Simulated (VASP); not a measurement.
# Li2O (Fm-3m) in VASP: further runs

Li2O is run at these levels: PBE; tasks: single point.

Everything below comes from runs of VASP 6.6.1. Logs are shortened: lines on timing, memory, paths and dates and some standing lists are left out, and cuts for length are marked.

### 1 The cell of the first run

The structure is cubic, space group Fm-3m (No. 225). Conventional cell: a = 4.654 Å, b = 4.654 Å, c = 4.654 Å, α = 90.00°, β = 90.00°, γ = 90.00°. O (site symmetry m-3m) has 8 Li at 2.02 Å within 2.7 Å. Li (site symmetry -43m) has 4 O at 2.02 Å and 6 Li at 2.33 Å within 2.7 Å.

### 2 Single point, PBE

Input file INCAR:

```
  ALGO = Normal
  EDIFF = 1E-6
  ENCUT = 750
  GGA = PE
  GGA_COMPAT = False
  ISIF = 2
  ISMEAR = 0
  LASPH = True
  LCHARG = False
  LREAL = False
  LWAVE = False
  NBANDS = 13
  NELM = 120
  PREC = Accurate
  SIGMA = 0.015
```

Input file KPOINTS:

```
k-points
0
Gamma
  10 10 10
```

Input file POSCAR:

```
Li2O
1.0
    0.0000000000      2.3268543819      2.3268543819
    2.3268543819      0.0000000000      2.3268543819
    2.3268543819      2.3268543819      0.0000000000
O Li
1 2
Direct
    0.0000000000      0.0000000000      0.0000000000
    0.2500000000      0.2500000000      0.2500000000
    0.7500000000      0.7500000000      0.7500000000
```

Potentials or basis: VASP PAW PBE potentials, release 64 (O, Li_sv).

On the command line:

```console
cat potpaw_PBE.64/O/POTCAR potpaw_PBE.64/Li_sv/POTCAR > POTCAR
mpirun -np 1 vasp_std > vasp.out
```

OUTCAR:

```text
EDIFF = 1E-6
   ENCUT = 750
   GGA = PE
   ISIF = 2
   ISMEAR = 0
   LASPH = True
   LREAL = False
   NELM = 120
   PREC = Accurate

 ion  position               nearest neighbor table
   1  0.000  0.000  0.000-   3 2.02   3 2.02   3 2.02   2 2.02   3 2.02   2 2.02   2 2.02   2 2.02

   2  0.250  0.250  0.250-   1 2.02   1 2.02   1 2.02   1 2.02   3 2.33   3 2.33   3 2.33   3 2.33
                             3 2.33   3 2.33
   3  0.750  0.750  0.750-   1 2.02   1 2.02   1 2.02   1 2.02   2 2.33   2 2.33   2 2.33   2 2.33
                             2 2.33   2 2.33

  LATTYP: Found a face centered cubic cell.
 ALAT       =     4.6537087638

  Lattice vectors:

 A1 = (   0.0000000000,   2.3268543819,   2.3268543819)
 A2 = (   2.3268543819,   0.0000000000,   2.3268543819)
 A3 = (   2.3268543819,   2.3268543819,   0.0000000000)

Analysis of symmetry for initial positions (statically):
=====================================================================
 Subroutine PRICEL returns:
 Original cell was already a primitive cell.

 Routine SETGRP: Setting up the symmetry group for a
 face centered cubic supercell.

 Subroutine GETGRP returns: Found 48 space group operations
 (whereof 48 operations were pure point group operations)
 out of a pool of 48 trial point group operations.

The static configuration has the point symmetry O_h .

Analysis of symmetry for dynamics (positions and initial velocities):
=====================================================================
 Subroutine PRICEL returns:
 Original cell was already a primitive cell.

 Routine SETGRP: Setting up the symmetry group for a
 face centered cubic supercell.

 Subroutine GETGRP returns: Found 48 space group operations
 (whereof 48 operations were pure point group operations)
 out of a pool of 48 trial point group operations.

The dynamic configuration has the point symmetry O_h .

 Subroutine INISYM returns: Found 48 space group operations
 (whereof 48 operations are pure point group operations),
 and found     1 'primitive' translations

----------------------------------------------------------------------------------------

                                     Primitive cell

  volume of cell :      25.1963

  direct lattice vectors                    reciprocal lattice vectors
     0.000000000  2.326854382  2.326854382    -0.214882377  0.214882377  0.214882377
     2.326854382  0.000000000  2.326854382     0.214882377 -0.214882377  0.214882377
     2.326854382  2.326854382  0.000000000     0.214882377  0.214882377 -0.214882377

  length of vectors
     3.290669025  3.290669025  3.290669025     0.372187194  0.372187194  0.372187194

  position of ions in fractional coordinates (direct lattice)
     0.000000000  0.000000000  0.000000000
     0.250000000  0.250000000  0.250000000
     0.750000000  0.750000000  0.750000000

  ion indices of the primitive-cell ions
   primitive index   ion index
                 1           1
                 2           2
                 3           3

----------------------------------------------------------------------------------------

 KPOINTS: k-points

Automatic generation of k-mesh.
 Grid dimensions read from file:
 generate k-points for:   10   10   10

 Generating k-lattice:

  Cartesian coordinates                     Fractional coordinates (reciprocal lattice)
    -0.021488238  0.021488238  0.021488238     0.100000000  0.000000000  0.000000000
     0.021488238 -0.021488238  0.021488238     0.000000000  0.100000000  0.000000000
     0.021488238  0.021488238 -0.021488238     0.000000000  0.000000000  0.100000000

  Length of vectors
     0.037218719  0.037218719  0.037218719

  Shift w.r.t. Gamma in fractional coordinates (k-lattice)
     0.000000000  0.000000000  0.000000000

 Subroutine IBZKPT returns following result:
 ===========================================

 Found     47 irreducible k-points:

 Following reciprocal coordinates:
            Coordinates               Weight
  0.000000  0.000000  0.000000      1.000000
  0.100000  0.000000  0.000000      8.000000
  0.200000  0.000000  0.000000      8.000000
  0.300000  0.000000  0.000000      8.000000
  0.400000  0.000000  0.000000      8.000000
  0.500000  0.000000  0.000000      4.000000
[... 16 lines left out ...]
  0.300000  0.300000  0.000000      6.000000
  0.400000  0.300000  0.000000     24.000000
 [... further k-points ...]
   k-points           NKPTS =     47   k-points in BZ     NKDIM =     47   number of bands    NBANDS=     13
   number of dos      NEDOS =    301   number of ions     NIONS =      3
   total plane-waves  NPLWV =  27000
   dimension x,y,z NGX =    30 NGY =   30 NGZ =   30
   dimension x,y,z NGXF=    60 NGYF=   60 NGZF=   60
   ions per type =               1   2
   NGX,Y,Z   is equivalent  to a cutoff of  15.16, 15.16, 15.16 a.u.
   NGXF,Y,Z  is equivalent  to a cutoff of  30.31, 30.31, 30.31 a.u.
 SYSTEM =  unknown system
   PREC   = accura    normal or accurate (medium, high low for compatibility)
   ISTART =      0    job   : 0-new  1-cont  2-samecut
   ICHARG =      2    charge: 1-file 2-atom 10-const
   ISPIN  =      1    spin polarized calculation?
   LNONCOLLINEAR =      F non collinear calculations
   LSORBIT =      F    spin-orbit coupling
   LASPH  =      T    aspherical Exc in radial PAW
   ENCUT  =  750.0 eV  55.12 Ry    7.42 a.u.   7.35  7.35  7.35*2*pi/ulx,y,z
   NELM   =    120;   NELMIN=  2; NELMDL= -5     # of ELM steps
   EDIFF  = 0.1E-05   stopping-criterion for ELM
   LREAL  =      F    real-space projection
   EDIFFG = 0.1E-04   stopping-criterion for IOM
   NSW    =      0    number of steps for IOM
   IBRION =     -1    ionic relax: 0-MD 1-quasi-New 2-CG
   NFREE  =      0    steps in history (QN), initial steepest desc. (CG)
   ISIF   =      2    stress and relaxation
   ISYM   =      2    0-nonsym 1-usesym 2-fastsym
   POTIM  = 0.5000    time-step for ionic-motion
   TEBEG  =    0.0;   TEEND  =   0.0 temperature during run
   PSTRESS=    0.0 pullay stress
   NELECT =      12.0000    total number of electrons
   NUPDOWN=      -1.0000    fix difference up-down
   EMIN   =  10.00;   EMAX   =-10.00  energy-range for DOS
   EFERMI =   0.00;   METHOD = LEGACY
   ISMEAR =     0;   SIGMA  =   0.01  broadening in eV -4-tet -1-fermi 0-gaus
   EFERMI_NEDOS =   21; number of points for ismear=-14 and -15
   IALGO  =     38    algorithm
   IMIX   =      4    mixing-type and parameters
     AMIX     =   0.40;   BMIX     =  1.00
     AMIX_MAG =   1.60;   BMIX_MAG =  1.00
  volume/ion in A,a.u.               =       8.40        56.68
  Fermi-wavevector in a.u.,A,eV,Ry     =   1.278467  2.415951 22.238406  1.634477
  Thomas-Fermi vector in A             =   2.411008
   LORBIT       =      0    0 simple, 1 ext, 2 COOP (PROOUT), +10 PAW based schemes
   GGA     = PE    functional components
   LHFCALC =     F    Hartree Fock is set to
   AEXX    =    0.0000 exact exchange contribution
   IVDW    =     0    specifies the selected vdW correction
   LEPSILON=     F    determine dielectric tensor
   LRPA    =     F    only Hartree local field effects (RPA)
 non-spin polarized calculation
 Gauss-broadening in eV      SIGMA  =   0.01
  energy-cutoff  :      750.00
  volume of cell :       25.20
 maximum number of plane-waves:      1211
 NGX is ok and might be reduce to    30
   NGX = 15   NGY = 15   NGZ = 15

 number of electron      11.9999997 magnetization

 Free energy of the ion-electron system (eV)
  ---------------------------------------------------
  ext. energy  EPLUGINS =         0.00000000
  ---------------------------------------------------
  free energy    TOTEN  =       -14.35442421 eV

  energy without entropy =      -14.35442421  energy(sigma->0) =      -14.35442421

 E-fermi :   1.3948     XC(G=0):  -9.6599

 val. band max:        1.2184559175   @ k =   0.0000   0.0000   0.0000
 cond. band min:       6.1543378612   @ k =   0.5000   0.5000   0.0000
 fundamental gap:      4.9358819437
 Fermi energy:         1.3948404016

 k-point     1 :       0.0000    0.0000    0.0000
  band No.  band energies     occupation
      1     -41.8082      2.00000
      2     -41.5013      2.00000
      3     -14.1937      2.00000
      4       1.2185      2.00000
      5       1.2185      2.00000
      6       1.2185      2.00000
      7       6.3252      0.00000
      8      13.0285      0.00000
      9      13.0285      0.00000
     10      13.0285      0.00000
     11      19.9870      0.00000
     12      19.9870      0.00000
     13      19.9870      0.00000

 k-point     2 :       0.1000    0.0000    0.0000
  band No.  band energies     occupation
      1     -41.7996      2.00000
      2     -41.5077      2.00000
      3     -14.1744      2.00000
      4       0.8830      2.00000
      5       1.1726      2.00000
      6       1.1726      2.00000
      7       6.6014      0.00000
      8      13.0369      0.00000
      9      13.1705      0.00000
     10      13.1705      0.00000
     11      18.9788      0.00000
     12      18.9788      0.00000
     13      20.3045      0.00000

 k-point     3 :       0.2000    0.0000    0.0000
  band No.  band energies     occupation
      1     -41.7747      2.00000
      2     -41.5267      2.00000
      3     -14.1215      2.00000
      4       0.1139      2.00000
      5       1.0575      2.00000
      6       1.0575      2.00000
      7       7.2984      0.00000
      8      12.9372      0.00000
      9      13.4341      0.00000
     10      13.4341      0.00000
     11      17.9832      0.00000
     12      17.9832      0.00000
     13      21.1536      0.00000

 k-point     4 :       0.3000    0.0000    0.0000
  band No.  band energies     occupation
      1     -41.7370      2.00000
      2     -41.5571      2.00000
      3     -14.0527      2.00000
      4      -0.6991      2.00000
      5       0.9242      2.00000
      6       0.9242      2.00000
      7       8.2406      0.00000
      8      12.5082      0.00000
      9      13.4635      0.00000
     10      13.4635      0.00000
     11      17.8894      0.00000
     12      17.8894      0.00000
     13      22.2556      0.00000

 k-point     5 :       0.4000    0.0000    0.0000
  band No.  band energies     occupation
      1     -41.6913      2.00000
      2     -41.5969      2.00000
      3     -13.9937      2.00000
      4      -1.2868      2.00000
      5       0.8226      2.00000
      6       0.8226      2.00000
      7       9.3366      0.00000
      8      11.6858      0.00000
      9      13.2665      0.00000
     10      13.2665      0.00000
     11      18.4458      0.00000
     12      18.4458      0.00000
     13      23.2319      0.00000
[... 257 lines left out ...]
 k-point    22 :      -0.2000    0.2000    0.0000
  band No.  band energies     occupation
      1     -41.7282      2.00000
      2     -41.5632      2.00000
      3     -14.0313      2.00000
      4      -0.5800      2.00000
      5       0.3766      2.00000
      6       0.9539      2.00000
      7       8.3274      0.00000
      8      12.0134      0.00000
      9      13.8525      0.00000
     10      15.0624      0.00000
     11      15.1814      0.00000
     12      20.1126      0.00000
     13      23.3759      0.00000

 k-point    23 :       0.3000    0.3000    0.0000
  band No.  band energies     occupation
      1     -41.7300      2.00000
      2     -41.5584      2.00000
      3     -14.0165      2.00000
      4      -0.0416      2.00000
      5       0.2983      2.00000
      6       0.2983      2.00000
      7       7.0412      0.00000
      8      13.8667      0.00000
      9      13.8667      0.00000
     10      14.8075      0.00000
     11      15.1757      0.00000
     12      22.4156      0.00000
     13      24.2323      0.00000

 k-point    24 :       0.4000    0.3000    0.0000
  band No.  band energies     occupation
      1     -41.7082      2.00000
      2     -41.5753      2.00000
      3     -13.9739      2.00000
      4      -0.4035      2.00000
      5       0.1636      2.00000
      6       0.2018      2.00000
      7       7.0232      0.00000
      8      13.6439      0.00000
      9      14.0650      0.00000
     10      15.1004      0.00000
     11      15.9455      0.00000
     12      22.0584      0.00000
     13      23.0867      0.00000

 [... further k-points ...]

------------------------ aborting loop because EDIFF is reached ----------------------------------------

  FORCE on cell =-STRESS in cart. coord.  units (eV):
  Direction    XX          YY          ZZ          XY          YZ          ZX
  --------------------------------------------------------------------------------------
  -------------------------------------------------------------------------------------
  Total       -0.2708559     -0.2708559     -0.2708559      0.0000000      0.0000000      0.0000000
  in kB      -17.2230973    -17.2230973    -17.2230973      0.0000000      0.0000000      0.0000000
  external PRESSURE =     -17.2230973 kB  Pullay stress =       0.0000000 kB

 VOLUME and BASIS-vectors are now :
 -----------------------------------------------------------------------------
  energy-cutoff  :      750.00
  volume of cell :       25.20
      direct lattice vectors                 reciprocal lattice vectors
     0.000000000  2.326854382  2.326854382    -0.214882377  0.214882377  0.214882377
     2.326854382  0.000000000  2.326854382     0.214882377 -0.214882377  0.214882377
     2.326854382  2.326854382  0.000000000     0.214882377  0.214882377 -0.214882377

 POSITION                                       TOTAL-FORCE (eV/Angst)
 -----------------------------------------------------------------------------------
      0.00000      0.00000      0.00000         0.000000     -0.000000      0.000000
      1.16343      1.16343      1.16343         0.000000      0.000000      0.000000
      3.49028      3.49028      3.49028        -0.000000     -0.000000     -0.000000
 -----------------------------------------------------------------------------------
    total drift:                                0.000000     -0.000000      0.000000

  FREE ENERGIE OF THE ION-ELECTRON SYSTEM (eV)
  ---------------------------------------------------
  free  energy   TOTEN  =       -14.3544242078 eV

  energy  without entropy=      -14.3544242078  energy(sigma->0) =      -14.35442421
```

Run time: 42 s. Hardware: 1 thread of Intel Xeon 8259CL, shared host; peak memory 0.17 GiB.

What came out:

```yaml
Free_energy: -14.3544 eV
Pressure: -1.7 GPa
Band_gap_on_the_k_mesh: 4.94 eV, indirect (least direct gap 5.11 eV)
```

A k mesh can miss the band edges. PBE gaps usually lie below the measured ones, often by a third to a half.

### 3 Single point, PBE

Input file INCAR:

```
ALGO = Normal
EDIFF = 1E-6
ENCUT = 750
GGA = PE
GGA_COMPAT = F
ISIF = 2
ISMEAR = 0
LASPH = T
LCHARG = F
LREAL = F
LWAVE = F
NBANDS = 13
NELM = 120
PREC = Accurate
SIGMA = 0.016
```

KPOINTS is that of step 2.

POSCAR is that of step 2.

Potentials or basis: VASP PAW PBE potentials, release 64 (O, Li_sv).

On the command line:

```console
cat potpaw_PBE.64/O/POTCAR potpaw_PBE.64/Li_sv/POTCAR > POTCAR
mpirun -np 1 vasp_std > vasp.out
```

It took 47 s on 1 thread of Intel Xeon 8259CL, shared host; peak memory 0.17 GiB.

It converged, with:

```
Free energy            : -14.3544 eV
Pressure               : -1.7 GPa
Band gap on the k mesh : 4.94 eV, indirect (least direct gap 5.11 eV)
```

Levels at points of the mesh, in eV from the valence-band top:
```tsv
k point	band 4	band 5	band 6	band 7	band 8	band 9
(0.00, 0.00, 0.00)	0.00	0.00	0.00	5.11	11.81	11.81
(0.50, 0.00, 0.00)	-2.72	-0.43	-0.43	9.07	9.59	11.94
(0.50, 0.50, 0.00)	-1.58	-1.34	-1.34	4.94	13.33	13.33
```

A k mesh can miss the band edges. Expect the measured gap to be larger: semilocal functionals such as PBE lack the derivative discontinuity.
